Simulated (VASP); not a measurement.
**Rb: single point with revPBE**

Crystal: Rb.

```
Rb
1.0
    -2.87894    2.87894    2.87894
     2.87894   -2.87894    2.87894
     2.87894    2.87894   -2.87894
Rb
1
Direct
  0.00000 0.00000 0.00000
```

| Quantity | Value |
| --- | --- |
| Program | VASP 6.6.1 |
| Task | single point |
| Functional | revPBE |
| Potentials or basis | VASP PAW PBE potentials, release 64 (Rb_sv) |
| Cutoff | 520 eV |
| k mesh | 13 × 13 × 13 |
| Occupations | fermi-dirac, width 0.1 eV |
| Spin | no spin polarisation |

```json
{
 "Pressure": "0.1 GPa",
 "Band gap on the k mesh": "zero (an odd number of electrons rules out a gap without spin polarisation)"
}
```

Levels at points of the mesh, in eV from the Fermi level:
| k point | band 1 | band 2 | band 3 | band 4 | band 5 | band 6 | band 7 | band 8 |
| --- | --- | --- | --- | --- | --- | --- | --- | --- |
| (0.00, 0.00, 0.00) | -28.98 | -13.03 | -13.03 | -13.03 | -1.90 | 3.68 | 3.68 | 3.68 |

Run time: 110 s on 1 thread of Intel Xeon 8481C, on a shared host, peak memory 0.27 GiB.

Caveat: the PAW data sets were made with another functional, which shifts forces and pressure a little.
